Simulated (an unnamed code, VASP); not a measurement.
## One calculation of HfScO2, two programs

```
Hf Sc O
1.0
     1.67867    2.90755    0.00000
    -1.67867    2.90755    0.00000
     0.00000    0.00000   11.89813
Hf Sc O
2 2 4
Direct
  0.33333 0.33333 0.25000
  0.66667 0.66667 0.75000
  0.00000 0.00000 0.00000
  0.00000 0.00000 0.50000
  0.33333 0.33333 0.07894
  0.66667 0.66667 0.57894
  0.33333 0.33333 0.42106
  0.66667 0.66667 0.92106
```

Alike in both runs: functional r2SCAN; k mesh 11 × 11 × 3; no spin polarisation.

The unnamed code relaxed the structure, and its values are those at the end. VASP's run is a single point on that final structure, the one shown.

|  | VASP | unnamed code |
| --- | --- | --- |
| version | VASP 6.6.1 | unnamed code |
| potentials or method | VASP PAW PBE potentials, release 64 (Hf_pv, Sc_sv, O) | PAW plane waves |
| plane-wave cutoff (eV) | 520 | 500 |
| occupations | fermi-dirac, width 0.1 eV | fermi-dirac |
| valence electrons in the cell | 66 | 98 |

```tsv
	VASP	unnamed code	unnamed code less VASP
pressure (GPa)	-0.5	-0.6	-0.12
rms of the force components (eV/Å)	0.098	0.000	-0.0978
```

VASP's potentials were made for PBE, not for r2SCAN. VASP's potentials hold 66 valence electrons a cell and the unnamed code's 98, so a difference there can come from the potentials and not from the codes. The unnamed code's warnings: stress scf threshold loose, structure snapped to symmetry.

Neither program's run includes spin-orbit coupling.

Cost of the runs:

|  | unnamed code | VASP |
| --- | --- | --- |
| wall time | 197 s | not given |
| run on | 2 threads | 1 core |
| processor | Arm Neoverse N1 | Intel Xeon Platinum 8259CL (Skylake/Cascade Lake) |
| launch command | `dft run input.yaml --threads 2 --pin off --max-ram 2560MiB --backend cpu --events-out ev --progress --plain --runs-dir out` | `mpirun -np 1 vasp_std > vasp.out` |

Each run was timed once on a shared host, so it is rough. The unnamed code's time covers its whole relaxation, of 4 steps. The unnamed code was a development build. These times show the scale of the cost.
